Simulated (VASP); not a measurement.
# InSe (R3m) in VASP: single point with LDA

Aim: the single point of InSe with LDA.

Program: VASP 6.6.1. These are calculated values, not measurements. Logs are shortened: lines on timing, memory, paths and dates and some standing lists are left out, and cuts for length are marked.

### Step 1. The cell of the first run

Symmetry: R3m, No. 160, trigonal system. Conventional cell: a = 4.000 Å, b = 4.000 Å, c = 24.950 Å, α = 90.00°, β = 90.00°, γ = 120.00°. In (site symmetry 3m) has 3 Se at 2.64 Å and 1 In at 2.80 Å within 3.5 Å. Within 3.5 Å of In (site symmetry 3m) lie 3 Se at 2.64 Å and 1 In at 2.80 Å. Within 3.5 Å of Se (site symmetry 3m) lie 3 In at 2.64 Å. Within 3.5 Å of Se (site symmetry 3m) lie 3 In at 2.64 Å.

### Step 2. Single point, LDA

File INCAR:

```
SYSTEM = InSe
ALGO = Normal ; EDIFF = 1E-6
ENCUT = 500 ; GGA = CA
GGA_COMPAT = .FALSE. ; ISIF = 2
ISMEAR = 0 ; LASPH = .TRUE.
LCHARG = .FALSE. ; LREAL = .FALSE.
LWAVE = .FALSE. ; NBANDS = 27
NELM = 120 ; PREC = Accurate
SIGMA = 0.1
```

File KPOINTS:

```
k-points
0
G
  6 6 6
  0 0 0
```

File POSCAR:

```
InSe
1.0
    1.9999996503      1.1547003365      8.3166700000
   -1.9999996503      1.1547003365      8.3166700000
    0.0000000000     -2.3094006730      8.3166700000
In Se
2 2
Direct
    0.0000000000      0.0000000000      0.0000000000
    0.1122000000      0.1122000000      0.1122000000
    0.6155000000      0.6155000000      0.6155000000
    0.8300000000      0.8300000000      0.8300000000
```

Potentials or basis: VASP PAW LDA potentials, release 64 (In_d, Se).

On the command line:

```console
> cat potpaw_LDA.64/In_d/POTCAR potpaw_LDA.64/Se/POTCAR > POTCAR
> mpirun -np 1 vasp_std > vasp.out
```

OUTCAR:

```text
SYSTEM = InSe
   EDIFF = 1E-6
   ENCUT = 500
   GGA = CA
   ISIF = 2
   ISMEAR = 0
   LASPH = .TRUE.
   LREAL = .FALSE.
   NELM = 120
   PREC = Accurate

 ion  position               nearest neighbor table
   1  0.000  0.000  0.000-   3 2.64   3 2.64   3 2.64   2 2.80
   2  0.112  0.112  0.112-   4 2.64   4 2.64   4 2.64   1 2.80
   3  0.615  0.615  0.615-   1 2.64   1 2.64   1 2.64
   4  0.830  0.830  0.830-   2 2.64   2 2.64   2 2.64

  LATTYP: Found a trigonal (rhomboedric) cell.
 ALAT       =     8.6313574458
 COS(alpha) =     0.8926179648

  Lattice vectors:

 A1 = (   1.9999996503,   1.1547003365,   8.3166700000)
 A2 = (  -1.9999996503,   1.1547003365,   8.3166700000)
 A3 = (   0.0000000000,  -2.3094006730,   8.3166700000)

Analysis of symmetry for initial positions (statically):
=====================================================================
 Subroutine PRICEL returns:
 Original cell was already a primitive cell.

 Routine SETGRP: Setting up the symmetry group for a
 trigonal (rhombohedral) supercell.

 Subroutine GETGRP returns: Found  6 space group operations
 (whereof  6 operations were pure point group operations)
 out of a pool of 12 trial point group operations.

The static configuration has the point symmetry C_3v.

Analysis of symmetry for dynamics (positions and initial velocities):
=====================================================================
 Subroutine PRICEL returns:
 Original cell was already a primitive cell.

 Routine SETGRP: Setting up the symmetry group for a
 trigonal (rhombohedral) supercell.

 Subroutine GETGRP returns: Found  6 space group operations
 (whereof  6 operations were pure point group operations)
 out of a pool of 12 trial point group operations.

The dynamic configuration has the point symmetry C_3v.

 Subroutine INISYM returns: Found  6 space group operations
 (whereof  6 operations are pure point group operations),
 and found     1 'primitive' translations

----------------------------------------------------------------------------------------

                                     Primitive cell

  volume of cell :     115.2391

  direct lattice vectors                    reciprocal lattice vectors
[... 86 lines left out ...]
   LNONCOLLINEAR =      F non collinear calculations
   LSORBIT =      F    spin-orbit coupling
   LASPH  =      T    aspherical Exc in radial PAW
   ENCUT  =  500.0 eV  36.75 Ry    6.06 a.u.  15.74 15.74 15.74*2*pi/ulx,y,z
   NELM   =    120;   NELMIN=  2; NELMDL= -5     # of ELM steps
   EDIFF  = 0.1E-05   stopping-criterion for ELM
   LREAL  =      F    real-space projection
   EDIFFG = 0.1E-04   stopping-criterion for IOM
   NSW    =      0    number of steps for IOM
   IBRION =     -1    ionic relax: 0-MD 1-quasi-New 2-CG
   NFREE  =      0    steps in history (QN), initial steepest desc. (CG)
   ISIF   =      2    stress and relaxation
   ISYM   =      2    0-nonsym 1-usesym 2-fastsym
   POTIM  = 0.5000    time-step for ionic-motion
   TEBEG  =    0.0;   TEEND  =   0.0 temperature during run
   PSTRESS=    0.0 pullay stress
   NELECT =      38.0000    total number of electrons
   NUPDOWN=      -1.0000    fix difference up-down
   EMIN   =  10.00;   EMAX   =-10.00  energy-range for DOS
   EFERMI =   0.00;   METHOD = LEGACY
   ISMEAR =     0;   SIGMA  =   0.10  broadening in eV -4-tet -1-fermi 0-gaus
   EFERMI_NEDOS =   21; number of points for ismear=-14 and -15
   IALGO  =     38    algorithm
   IMIX   =      4    mixing-type and parameters
     AMIX     =   0.40;   BMIX     =  1.00
     AMIX_MAG =   1.60;   BMIX_MAG =  1.00
  volume/ion in A,a.u.               =      28.81       194.42
  Fermi-wavevector in a.u.,A,eV,Ry     =   1.131018  2.137313 17.404585  1.279201
  Thomas-Fermi vector in A             =   2.267716
   LORBIT       =      0    0 simple, 1 ext, 2 COOP (PROOUT), +10 PAW based schemes
   GGA     = CA    functional components
   LHFCALC =     F    Hartree Fock is set to
   AEXX    =    0.0000 exact exchange contribution
   IVDW    =     0    specifies the selected vdW correction
   LEPSILON=     F    determine dielectric tensor
   LRPA    =     F    only Hartree local field effects (RPA)
 non-spin polarized calculation
 Gauss-broadening in eV      SIGMA  =   0.10
  energy-cutoff  :      500.00
  volume of cell :      115.24
 maximum number of plane-waves:      2949
   NGX = 31   NGY = 31   NGZ = 31

 number of electron      37.9999996 magnetization

 Free energy of the ion-electron system (eV)
  ---------------------------------------------------
  ext. energy  EPLUGINS =         0.00000000
  ---------------------------------------------------
  free energy    TOTEN  =       -16.64880836 eV

  energy without entropy =      -16.64858969  energy(sigma->0) =      -16.64869903

 E-fermi :   4.2210     XC(G=0):  -9.3349

 val. band max:        4.1276799624   @ k =   0.5000   0.5000   0.5000
 cond. band min:       4.3143253931   @ k =   0.5000   0.5000   0.5000
 fundamental gap:      0.1866454307
 Fermi energy:         4.2210034663

 k-point     1 :       0.0000    0.0000    0.0000
  band No.  band energies     occupation
      1     -10.6788      2.00000
      2     -10.4924      2.00000
      3     -10.4924      2.00000
      4     -10.4108      2.00000
      5     -10.4108      2.00000
      6     -10.3940      2.00000
[... 709 lines left out ...]
     26      11.1547      0.00000
     27      11.5845      0.00000

 [... further k-points ...]

------------------------ aborting loop because EDIFF is reached ----------------------------------------

  FORCE on cell =-STRESS in cart. coord.  units (eV):
  Direction    XX          YY          ZZ          XY          YZ          ZX
  --------------------------------------------------------------------------------------
  -------------------------------------------------------------------------------------
  Total       -0.7146814     -0.7146814     -1.3361056     -0.0000000      0.0000000      0.0000000
  in kB       -9.9362637     -9.9362637    -18.5759676     -0.0000000      0.0000000      0.0000000
  external PRESSURE =     -12.8161650 kB  Pullay stress =       0.0000000 kB

 VOLUME and BASIS-vectors are now :
 -----------------------------------------------------------------------------
  energy-cutoff  :      500.00
  volume of cell :      115.24
      direct lattice vectors                 reciprocal lattice vectors
     1.999999650  1.154700336  8.316670000     0.250000044  0.144337593  0.040080144
    -1.999999650  1.154700336  8.316670000    -0.250000044  0.144337593  0.040080144
     0.000000000 -2.309400673  8.316670000     0.000000000 -0.288675185  0.040080144

 POSITION                                       TOTAL-FORCE (eV/Angst)
 -----------------------------------------------------------------------------------
      0.00000      0.00000      0.00000         0.000000      0.000000      0.110433
      0.00000      0.00000      2.79939         0.000000     -0.000000     -0.109177
      0.00000      0.00000     15.35673         0.000000      0.000000      0.108771
      0.00000      0.00000     20.70851         0.000000      0.000000     -0.110027
 -----------------------------------------------------------------------------------
    total drift:                               -0.000000     -0.000000     -0.000167

  FREE ENERGIE OF THE ION-ELECTRON SYSTEM (eV)
  ---------------------------------------------------
  free  energy   TOTEN  =       -16.6488083628 eV

  energy  without entropy=      -16.6485896908  energy(sigma->0) =      -16.64869903
```

OSZICAR:

```text
N       E                     dE             d eps       ncg     rms          rms(c)
DAV:   1     0.334305725784E+03    0.33431E+03   -0.16875E+04  1728   0.150E+03
DAV:   2     0.234140527400E+02   -0.31089E+03   -0.30154E+03  1736   0.378E+02
DAV:   3    -0.153504536325E+02   -0.38765E+02   -0.38029E+02  2191   0.145E+02
DAV:   4    -0.170756303048E+02   -0.17252E+01   -0.17205E+01  2064   0.317E+01
DAV:   5    -0.171476140548E+02   -0.71984E-01   -0.71974E-01  2637   0.630E+00    0.688E+00
DAV:   6    -0.166956876773E+02    0.45193E+00   -0.82706E-01  2437   0.148E+01    0.420E+00
DAV:   7    -0.166554909400E+02    0.40197E-01   -0.31639E-01  2317   0.381E+00    0.111E+00
DAV:   8    -0.166496320675E+02    0.58589E-02   -0.26292E-02  2647   0.178E+00    0.549E-01
DAV:   9    -0.166487785148E+02    0.85355E-03   -0.46931E-03  2214   0.479E-01    0.143E-01
DAV:  10    -0.166487986609E+02   -0.20146E-04   -0.27646E-04  2373   0.119E-01    0.776E-02
DAV:  11    -0.166488110024E+02   -0.12341E-04   -0.47423E-05  2349   0.659E-02    0.172E-02
DAV:  12    -0.166488079699E+02    0.30324E-05   -0.95771E-06  2289   0.294E-02    0.117E-02
DAV:  13    -0.166488083628E+02   -0.39287E-06   -0.19509E-06  1518   0.797E-03
   1 F= -.16648808E+02 E0= -.16648699E+02  d E =-.218672E-03
```

stdout:

```text
POSCAR found type information on POSCAR InSe
 POSCAR found :  2 types and       4 ions
 scaLAPACK will be used
 LDA part: xc-table for (Slater(with rela. corr.)+CA(PZ))
 , standard interpolation
 POSCAR, INCAR and KPOINTS ok, starting setup
 FFT: planning ... GRIDC
 FFT: planning ... GRID_SOFT
 FFT: planning ... GRID
 WAVECAR not read
 entering main loop
```

It took 5.6 min on 1 thread of Intel Xeon (Emerald Rapids), shared host; peak memory 0.44 GiB.

What came out:

```
Free energy            : -16.6488 eV
Pressure               : -1.3 GPa
Largest force          : 0.110 eV/Å
Band gap on the k mesh : 0.19 eV
```

Forces in eV/Å, atoms in the order of the input:
```
In   0.000  0.000  0.110
In   0.000  0.000 -0.109
Se   0.000  0.000  0.109
Se   0.000  0.000 -0.110
```

Caveat: spin-orbit coupling is left out, which moves the levels of the heavy elements.
